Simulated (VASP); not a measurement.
Input of a VASP 6.6.1 run:

File INCAR:

```
ALGO = Normal
EDIFF = 1E-6
ENCUT = 520
GGA = PE
ISIF = 2
ISMEAR = 0
LASPH = T
LCHARG = T
LELF = T
LREAL = F
LVHAR = T
LWAVE = F
NBANDS = 46
NELM = 100
PREC = Accurate
SIGMA = 0.1
```

The input KPOINTS:

```
k-points
0
Gamma
  3 3 6
```

The input POSCAR:

```
YHf2Ge3
1.0
    5.7222989230     -0.0000000026      0.0000000000
   -2.8611494592      4.9556562367      0.0000000000
    0.0000000000      0.0000000000      4.4939869274
Y Hf Ge
1 2 3
Direct
    0.0000000000      0.0000000000      0.0000000000
    0.3333333333      0.6666666667      0.0000000000
    0.6666666667      0.3333333333      0.0000000000
    0.5000000000      0.0000000000      0.5000000000
    0.5000000000      0.5000000000      0.5000000000
    0.0000000000      0.5000000000      0.5000000000
```

Potentials or basis: VASP PAW PBE potentials, release 64 (Y_sv, Hf_pv, Ge_d).

The run is started by

```sh
$ cat potpaw_PBE.64/Y_sv/POTCAR potpaw_PBE.64/Hf_pv/POTCAR potpaw_PBE.64/Ge_d/POTCAR > POTCAR
$ mpirun -np 1 vasp_std > vasp.out
```

Predict the band gap on the k mesh.

zero (an odd number of electrons rules out a gap without spin polarisation).

What does it give for the pressure?

-0.1 GPa.

Stress tensor (GPa, compression positive):
```
-0.11  0.00  0.00
 0.00 -0.11  0.00
 0.00  0.00 -0.20
```

Caveat: the k points lie up to 0.42 Å⁻¹ apart, too coarse for converged energies and pressures of a metal; spin-orbit coupling is left out, which moves the levels of the heavy elements; an odd number of electrons without spin polarisation forces a metal; a magnetic or distorted state may lie lower.

The PBE single point behind this (6 atoms in its input) needed 3.1 min on one MPI rank of Intel Xeon 8259CL. The host was shared with other jobs.
